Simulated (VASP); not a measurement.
A run of VASP 6.6.1 is set up as follows.

File INCAR:

```
SYSTEM = CrRh3
PREC = Accurate ; ENCUT = 520
EDIFF = 1E-6 ; ISMEAR = -1
SIGMA = 0.05 ; LREAL = .FALSE.
LASPH = .TRUE. ; NELM = 150
ALGO = Normal ; ISIF = 2
LWAVE = .FALSE. ; LCHARG = .TRUE.
ISPIN = 2 ; MAGMOM = 1.9 -0.173 -0.173 -0.174
LORBIT = 11 ; NUPDOWN = 1.38
LMAXMIX = 4 ; GGA = CA
LELF = .TRUE. ; LVHAR = .TRUE.
NBANDS = 40
```

Contents of KPOINTS:

```
Automatic mesh
0
G
  8 8 8
  0 0 0
```

Contents of POSCAR:

```
CrRh3
1.0
    3.7905530633      0.0000000000      0.0000000000
    0.0000000000      3.7905530633      0.0000000000
    0.0000000000      0.0000000000      3.7905530633
Cr Rh
1 3
Direct
    0.0000000000      0.0000000000      0.0000000000
    0.0000000000      0.5000000000      0.5000000000
    0.5000000000      0.5000000000      0.0000000000
    0.5000000000      0.0000000000      0.5000000000
```

Potentials or basis: VASP PAW LDA potentials, release 64 (Cr_pv, Rh_pv).

Launch:

```sh
$ cat potpaw_LDA.64/Cr_pv/POTCAR potpaw_LDA.64/Rh_pv/POTCAR > POTCAR
$ mpirun -np 1 vasp_std > vasp.out
```

Task: What does it give for the pressure?

Result: -16.2 GPa.

Caveat: the cell stands under tension; the total moment is fixed, so each spin has its own Fermi level and the state may be an excited one.

The LDA single point behind this (4 atoms in its input) took 7.6 min of wall time on one MPI rank of Intel Xeon Platinum 8259CL (Skylake/Cascade Lake). The host was shared, so the time is rough.
